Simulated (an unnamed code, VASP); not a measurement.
# ScS6 in VASP and in the unnamed code

```
Sc S
1.0
     0.00000    4.38914    4.38914
     4.38914    0.00000    4.38914
     4.38914    4.38914    0.00000
Sc S
1 6
Direct
  0.00000 0.00000 0.00000
  0.71533 0.28467 0.28467
  0.28467 0.71533 0.71533
  0.28467 0.71533 0.28467
  0.71533 0.28467 0.71533
  0.28467 0.28467 0.71533
  0.71533 0.71533 0.28467
```

Change from the starting cell: ordered vacancies on the cation sites of rhenium trioxide (Fm-3m, No. 225).

Alike in both runs: task single point; functional PBE; k mesh 4 × 4 × 4; occupations gaussian, width 0.1 eV; collinear spin.

```csv
,VASP,unnamed code
version,VASP 6.6.1,unnamed code
potentials or method,"VASP PAW PBE potentials, release 64 (Sc_sv, S)","scalar-relativistic, plane waves, PAW"
plane-wave cutoff (eV),500,420
valence electrons in the cell,47,47
```

|  | VASP | unnamed code | unnamed code less VASP |
| --- | --- | --- | --- |
| gap on the k mesh at the Fermi level (eV) | none | none | - |
| pressure (GPa) | -0.1 | -0.1 | 0.00 |
| rms of the force components (eV/Å) | 0.008 | 0.003 | -0.0051 |
| net moment per atom (μB) | 0.00 | 0.00 | 0.000 |

Atom by atom the forces differ by 0.010 eV/Å (rms over components). A gap of «none» marks a metal or a gap that the smearing closes. The functional is the same, so the differences come from potentials, cutoffs and numerics. The unnamed code's warnings: seeded moment not kept.

How long it took:

- unnamed code: 11 s of wall time on 1 thread of an Arm Neoverse V1, started by `dft run input.yaml --threads 1 --pin off --max-ram 2048MiB --backend cpu --events-out ev --progress --plain --runs-dir out`.

Each time is that of a single run on a shared host, so it is rough. A time includes anything else that the run computed. The unnamed code was a development build. These times show the scale of the cost.
